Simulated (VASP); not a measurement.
Cd3SnO, 5 atoms in the cell. Symmetry: P4/mmm, No. 123, tetragonal system. Conventional cell: a = 3.205 Å, b = 3.205 Å, c = 11.620 Å, α = 90.00°, β = 90.00°, γ = 90.00°. Cd (site symmetry 4mm) has 1 Sn at 2.99 Å and 8 Cd at 3.20 to 3.62 Å and 4 O at 3.75 Å within 3.9 Å. Within 4.2 Å of Cd (site symmetry 4/mmm) lie 12 Cd at 3.20 to 3.62 Å. Sn (site symmetry 4/mmm) has 4 O at 2.27 Å and 2 Cd at 2.99 Å within 3.0 Å. O (site symmetry 4/mmm) has 4 Sn at 2.27 Å within 3.0 Å. The cell was generated, and may not be a known phase.

| Item | Value |
| --- | --- |
| Program | VASP 6.6.1 |
| Task | single point |
| Functional | PBE |
| Potentials or basis | VASP PAW PBE potentials, release 64 (Cd, Sn_d, O) |
| Cutoff | 600 eV |
| k mesh | 3 × 3 × 2 |
| Occupations | gaussian, width 0.15 eV |
| Spin | no spin polarisation |
| Dipole correction | no |
| Further INCAR settings | ALGO = Normal; EDIFF = 1e-06; NBANDS = 36 |

Potentials or basis: VASP PAW PBE potentials, release 64 (Cd, Sn_d, O).

Launch:

```sh
$ cat potpaw_PBE.64/Cd/POTCAR potpaw_PBE.64/Sn_d/POTCAR potpaw_PBE.64/O/POTCAR > POTCAR
$ mpirun -np 1 vasp_std > vasp.out
```

Hardware: 1 thread of Intel Xeon 8481C (shared host).

Question: Estimate the wall time of this run.

Answer: Run time: 52 s on 1 thread of Intel Xeon 8481C, on a shared host, peak memory 0.26 GiB. Counts: scf iterations 16, k points 6.
